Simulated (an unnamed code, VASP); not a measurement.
# Ba in VASP and in the unnamed code

```
Ba
1.0
    -2.48150    2.48150    2.48150
     2.48150   -2.48150    2.48150
     2.48150    2.48150   -2.48150
Ba
1
Direct
  0.00000 0.00000 0.00000
```

Alike in both runs: task single point; functional BLYP; k mesh 14 × 14 × 14; occupations fermi-dirac, width 0.1 eV; no spin polarisation.

```csv
,VASP,unnamed code
version,VASP 6.6.1,unnamed code
potentials or method,"VASP PAW PBE potentials, release 64 (Ba_sv)","plane waves (420 eV) with PAW, scalar-relativistic"
plane-wave cutoff (eV),520,420
valence electrons in the cell,10,10
```

```csv
,VASP,unnamed code,unnamed code less VASP
pressure (GPa),0.9,0.8,-0.07
```

VASP's potentials were made for PBE, not for BLYP.

Spin-orbit coupling is off throughout.
